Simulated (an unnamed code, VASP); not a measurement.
HfN in VASP and in the unnamed code

The input INCAR:

```
SYSTEM = HfN
ALGO = Normal
EDIFF = 1E-6
ENCUT = 600
GGA = PS
GGA_COMPAT = .FALSE.
ISIF = 2
ISMEAR = 0
LASPH = .TRUE.
LCHARG = .TRUE.
LELF = .TRUE.
LREAL = .FALSE.
LVHAR = .TRUE.
LWAVE = .FALSE.
NBANDS = 14
NELM = 120
PREC = Accurate
SIGMA = 0.15
```

The input KPOINTS:

```
k-points
0
G
  18 18 18
  0 0 0
```

File POSCAR:

```
HfN
1.0
    0.0000000000      2.1912300000      2.1912300000
    2.1912300000      0.0000000000      2.1912300000
    2.1912300000      2.1912300000      0.0000000000
Hf N
1 1
Direct
    0.0000000000      0.0000000000      0.0000000000
    0.5000000000      0.5000000000      0.5000000000
```

Input for the unnamed code:

```yaml
crystal:
  lattice:
    - [0.0, 2.19123, 2.19123]
    - [2.19123, 0.0, 2.19123]
    - [2.19123, 2.19123, 0.0]
  atoms:
    - { symbol: Hf, position: [0.0, 0.0, 0.0] }
    - { symbol: "N", position: [0.5, 0.5, 0.5] }
basis:
  ecutwfc: 420
kpoints:
  mp_grid: { grid: [18, 18, 18] }
hamiltonian:
  xc: pbesol
scf:
  occupations: { method: gaussian, width: 0.15 }
output:
  forces: true
  stress: true
  eigenvalues: true
```

Change from the starting cell: strain -0.030 along x and y, -0.030 along z, atoms carried along.

Alike in both runs: task single point; functional PBEsol; k mesh 18 × 18 × 18; occupations gaussian, width 0.15 eV; no spin polarisation.

|  | VASP | unnamed code |
| --- | --- | --- |
| version | VASP 6.6.1 | unnamed code |
| potentials or method | VASP PAW PBE potentials, release 64 (Hf_pv, N) | scalar-relativistic, plane waves, PAW |
| plane-wave cutoff (eV) | 600 | 420 |
| valence electrons in the cell | 15 | 31 |

VASP gave:

- gap on the k mesh at the Fermi level (eV): none
- pressure (GPa): 24.8

Which values does the unnamed code return?

gap on the k mesh at the Fermi level (eV): none; pressure (GPa): 27.1.

VASP's potentials were made for PBE, not for PBEsol. A gap of «none» marks a metal or a gap that the smearing closes. VASP's potentials hold 15 valence electrons a cell and the unnamed code's 31, so a difference there can come from the potentials and not from the codes.

Neither program's run includes spin-orbit coupling.
